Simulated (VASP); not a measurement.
# CdH (R-3m) in VASP: a series of runs, part 2 of 2

VASP 6.6.1. The steps go on from the part before.

### Step 5. Relaxation of cell and atoms, PBE

This run uses another cell than the first one, of 11.54 Å³/atom.

INCAR reads:

```
SYSTEM = CdH
PREC     = Accurate       ! precision mode
ENCUT    = 600            ! plane-wave cutoff, eV
EDIFF    = 1E-6           ! SCF threshold, eV
ISMEAR   = 0              ! smearing method
SIGMA    = 0.1            ! smearing width, eV
LREAL    = .False.        ! projectors in reciprocal space
LASPH    = .True.         ! aspherical terms in the spheres
NELM     = 100            ! most SCF steps
ALGO     = Fast           ! electronic algorithm
ISIF     = 3              ! what is computed and relaxed
LWAVE    = .False.        ! write WAVECAR
LCHARG   = .False.        ! write CHGCAR
GGA      = PE             ! functional
IBRION   = 2              ! ionic algorithm
NSW      = 90             ! ionic steps
EDIFFG   = -0.0325        ! ionic threshold
```

KPOINTS reads:

```
regular mesh
0
Gamma
  6 6 6
  0 0 0
```

POSCAR reads:

```
CdH
1.0
    1.6674371814      0.9626953055      2.3955649839
   -1.6674371814      0.9626953055      2.3955649839
    0.0000000000     -1.9253906110      2.3955649839
Cd H
1 1
Direct
    0.0000000000      0.0000000000      0.0000000000
    0.5000000000      0.5000000000      0.5000000000
```

Potentials or basis: VASP PAW PBE potentials, release 64 (Cd, H).

Run with:

```bash
$ cat potpaw_PBE.64/Cd/POTCAR potpaw_PBE.64/H/POTCAR > POTCAR
$ mpirun -np 1 vasp_std > vasp.out
```

OUTCAR:

```text
SYSTEM = CdH
   PREC = Accurate
   ENCUT = 600
   EDIFF = 1E-6
   ISMEAR = 0
   LREAL = .False.
   LASPH = .True.
   NELM = 100
   ISIF = 3
   GGA = PE
   IBRION = 2
   NSW = 90
   EDIFFG = -0.0325

 ion  position               nearest neighbor table
   1  0.000  0.000  0.000-   2 2.27   2 2.27   2 2.27   2 2.27   2 2.27   2 2.27
   2  0.500  0.500  0.500-   1 2.27   1 2.27   1 2.27   1 2.27   1 2.27   1 2.27

  LATTYP: Found a trigonal (rhomboedric) cell.
 ALAT       =     3.0734118821
 COS(alpha) =     0.4113089590

  Lattice vectors:

 A1 = (   1.6674371814,   0.9626953055,   2.3955649839)
 A2 = (  -1.6674371814,   0.9626953055,   2.3955649839)
 A3 = (   0.0000000000,  -1.9253906110,   2.3955649839)

Analysis of symmetry for initial positions (statically):
=====================================================================
 Subroutine PRICEL returns:
 Original cell was already a primitive cell.

 Routine SETGRP: Setting up the symmetry group for a
 trigonal (rhombohedral) supercell.

 Subroutine GETGRP returns: Found 12 space group operations
 (whereof 12 operations were pure point group operations)
 out of a pool of 12 trial point group operations.

The static configuration has the point symmetry D_3d.

Analysis of symmetry for dynamics (positions and initial velocities):
=====================================================================
 Subroutine PRICEL returns:
 Original cell was already a primitive cell.

 Routine SETGRP: Setting up the symmetry group for a
 trigonal (rhombohedral) supercell.

 Subroutine GETGRP returns: Found 12 space group operations
 (whereof 12 operations were pure point group operations)
 out of a pool of 12 trial point group operations.

The dynamic configuration has the point symmetry D_3d.

 Subroutine INISYM returns: Found 12 space group operations
 (whereof 12 operations are pure point group operations),
 and found     1 'primitive' translations

----------------------------------------------------------------------------------------

                                     Primitive cell

  volume of cell :      23.0727

  direct lattice vectors                    reciprocal lattice vectors
     1.667437181  0.962695306  2.395564984     0.299861371  0.173125044  0.139146020
    -1.667437181  0.962695306  2.395564984    -0.299861371  0.173125044  0.139146020
     0.000000000 -1.925390611  2.395564984     0.000000000 -0.346250087  0.139146020

  length of vectors
     3.073411882  3.073411882  3.073411882     0.373163152  0.373163152  0.373163152

  position of ions in fractional coordinates (direct lattice)
     0.000000000  0.000000000  0.000000000
     0.500000000  0.500000000  0.500000000

  ion indices of the primitive-cell ions
   primitive index   ion index
                 1           1
                 2           2

----------------------------------------------------------------------------------------

 KPOINTS: regular mesh

Automatic generation of k-mesh.
 Grid dimensions read from file:
 generate k-points for:    6    6    6

[... 65 lines left out ...]
   EDIFFG = -.3E-01   stopping-criterion for IOM
   NSW    =     90    number of steps for IOM
   IBRION =      2    ionic relax: 0-MD 1-quasi-New 2-CG
   NFREE  =      1    steps in history (QN), initial steepest desc. (CG)
   ISIF   =      3    stress and relaxation
   ISYM   =      2    0-nonsym 1-usesym 2-fastsym
   POTIM  = 0.5000    time-step for ionic-motion
   TEBEG  =    0.0;   TEEND  =   0.0 temperature during run
   PSTRESS=    0.0 pullay stress
   NELECT =      13.0000    total number of electrons
   NUPDOWN=      -1.0000    fix difference up-down
   EMIN   =  10.00;   EMAX   =-10.00  energy-range for DOS
   EFERMI =   0.00;   METHOD = LEGACY
   ISMEAR =     0;   SIGMA  =   0.10  broadening in eV -4-tet -1-fermi 0-gaus
   EFERMI_NEDOS =   21; number of points for ismear=-14 and -15
   IALGO  =     68    algorithm
   IMIX   =      4    mixing-type and parameters
     AMIX     =   0.40;   BMIX     =  1.00
     AMIX_MAG =   1.60;   BMIX_MAG =  1.00
  volume/ion in A,a.u.               =      11.54        77.85
  Fermi-wavevector in a.u.,A,eV,Ry     =   1.352146  2.555185 24.875498  1.828298
  Thomas-Fermi vector in A             =   2.479509
   LORBIT       =      0    0 simple, 1 ext, 2 COOP (PROOUT), +10 PAW based schemes
   GGA     = PE    functional components
   LHFCALC =     F    Hartree Fock is set to
   AEXX    =    0.0000 exact exchange contribution
   IVDW    =     0    specifies the selected vdW correction
   LEPSILON=     F    determine dielectric tensor
   LRPA    =     F    only Hartree local field effects (RPA)
 conjugate gradient relaxation of ions
 non-spin polarized calculation
 RMM-DIIS sequential band-by-band and
 Gauss-broadening in eV      SIGMA  =   0.10
  energy-cutoff  :      600.00
  volume of cell :       23.07
 maximum number of plane-waves:       790
 NGX is ok and might be reduce to    28

--------------------------------------- Ionic step        1  -------------------------------------------

 number of electron      13.0000001 magnetization

 Free energy of the ion-electron system (eV)
  ---------------------------------------------------
  ext. energy  EPLUGINS =         0.00000000
  ---------------------------------------------------
  free energy    TOTEN  =        -2.79039530 eV

  energy without entropy =       -2.78928993  energy(sigma->0) =       -2.78984262

------------------------ aborting loop because EDIFF is reached ----------------------------------------

  FORCE on cell =-STRESS in cart. coord.  units (eV):
  Direction    XX          YY          ZZ          XY          YZ          ZX
  --------------------------------------------------------------------------------------
  -------------------------------------------------------------------------------------
  Total        2.2573486      2.2573486      1.5395546      0.0000000      0.0000000     -0.0000000
  in kB      156.7514890    156.7514890    106.9074875      0.0000000      0.0000000     -0.0000000
  external PRESSURE =     140.1368218 kB  Pullay stress =       0.0000000 kB
[... 89 lines left out ...]
  FREE ENERGIE OF THE ION-ELECTRON SYSTEM (eV)
  ---------------------------------------------------
  free  energy   TOTEN  =        -2.9610612704 eV

  energy  without entropy=       -2.9597401574  energy(sigma->0) =       -2.96040071

[... ionic steps 4 to 9 ...]

--------------------------------------- Ionic step       10  -------------------------------------------

 number of electron      13.0000005 magnetization

------------------------ aborting loop because EDIFF is reached ----------------------------------------
[... 67 lines left out ...]
--------------------------------------- Ionic step       12  -------------------------------------------

 number of electron      13.0000002 magnetization

 Free energy of the ion-electron system (eV)
  ---------------------------------------------------
  ext. energy  EPLUGINS =         0.00000000
  ---------------------------------------------------
  free energy    TOTEN  =        -3.00370082 eV

  energy without entropy =       -2.99997805  energy(sigma->0) =       -3.00183944

 E-fermi :   2.1242     XC(G=0): -10.4283

 val. band max:        1.8604495981   @ k =  -0.3333   0.5000   0.1667
 cond. band min:       2.1303167363   @ k =   0.5000   0.3333   0.1667
 fundamental gap:      0.2698671381
 Fermi energy:         2.1242488740

 k-point     1 :       0.0000    0.0000    0.0000
  band No.  band energies     occupation
      1      -7.1716      2.00000
      2      -7.0705      2.00000
      3      -7.0705      2.00000
      4      -6.4121      2.00000
      5      -6.3412      2.00000
      6      -6.3412      2.00000
      7       6.7557      0.00000
      8      11.2432      0.00000
      9      11.2432      0.00000
     10      12.3272      0.00000
[... 287 lines left out ...]
 k-point    24 :      -0.3333    0.5000    0.1667
  band No.  band energies     occupation
      1      -7.2882      2.00000
      2      -6.9562      2.00000
      3      -6.5142      2.00000
      4      -6.4096      2.00000
      5      -6.1312      2.00000
      6      -0.4226      2.00000
      7       1.8604      1.99981
      8       2.9207      0.00000
      9       6.3050      0.00000
     10       9.7556      0.00000

 [... further k-points ...]

------------------------ aborting loop because EDIFF is reached ----------------------------------------

  FORCE on cell =-STRESS in cart. coord.  units (eV):
  Direction    XX          YY          ZZ          XY          YZ          ZX
  --------------------------------------------------------------------------------------
  -------------------------------------------------------------------------------------
  Total       -0.0024658     -0.0024658     -0.0067386      0.0000000      0.0000000      0.0000000
  in kB       -0.1425384     -0.1425384     -0.3895296      0.0000000      0.0000000      0.0000000
  external PRESSURE =      -0.2248688 kB  Pullay stress =       0.0000000 kB
[... 17 lines left out ...]
  FREE ENERGIE OF THE ION-ELECTRON SYSTEM (eV)
  ---------------------------------------------------
  free  energy   TOTEN  =        -3.0037008226 eV

  energy  without entropy=       -2.9999780517  energy(sigma->0) =       -3.00183944

 reached required accuracy - stopping structural energy minimisation
```

Wall time 2.1 min (1 thread of Oxide Virtual Turin-like, shared host); peak memory 0.14 GiB.

Results:

| Property | Result |
| --- | --- |
| Free energy | -3.0037 eV |
| Relaxed volume | 13.86 Å³/atom |
| Relaxed cell | a = 3.149 Å, b = 3.149 Å, c = 3.149 Å, α = 72.70°, β = 72.70°, γ = 72.70° |
| Space group after relaxing (to 0.1 Å) | R-3m (No. 166) |
| Energy gained by relaxing | 106.7 meV/atom |
| Ionic steps | 12 |
| Pressure after relaxing | 0.0 GPa |
| Band gap on the k mesh | zero (an odd number of electrons rules out a gap without spin polarisation) |

The path:
```tsv
step	energy change (eV)	largest force (eV/Å)	pressure (GPa)	volume (Å³)
1	0.0000	0.0000	14.01	23.07
2	-0.1642	0.0000	1.93	26.61
3	-0.1707	0.0000	-0.74	28.06
4	-0.1713	0.0000	-0.30	27.75
5	-0.1713	0.0000	-0.13	27.65
6	-0.1747	0.0000	0.04	27.62
7	-0.1911	0.0000	0.24	27.52
8	-0.2114	0.0000	0.80	27.25
9	-0.2117	0.0000	0.99	27.17
10	-0.2094	0.0000	-0.77	28.17
11	-0.2127	0.0000	0.35	27.51
12	-0.2133	0.0000	-0.02	27.72
```

Final structure:
```cif
data_structure
_symmetry_space_group_name_H-M 'P 1'
_symmetry_Int_Tables_number 1
_cell_length_a 3.1494
_cell_length_b 3.1494
_cell_length_c 3.1494
_cell_angle_alpha 72.695
_cell_angle_beta 72.695
_cell_angle_gamma 72.695
_cell_volume 27.72
loop_
_atom_site_label
_atom_site_type_symbol
_atom_site_fract_x
_atom_site_fract_y
_atom_site_fract_z
_atom_site_occupancy
Cd1 Cd 0.00000 0.00000 0.00000 1
H1 H 0.50000 0.50000 0.50000 1
```

Caveat: the k points lie up to 0.36 Å⁻¹ apart in the final cell, too coarse for converged energies and pressures of a metal; the volume moved by over 15 % at a fixed basis, so the end points are rough; an odd number of electrons without spin polarisation forces a metal; a magnetic or distorted state may lie lower.

The gap in the log of VASP goes by the Fermi energy; the results here count the filled bands.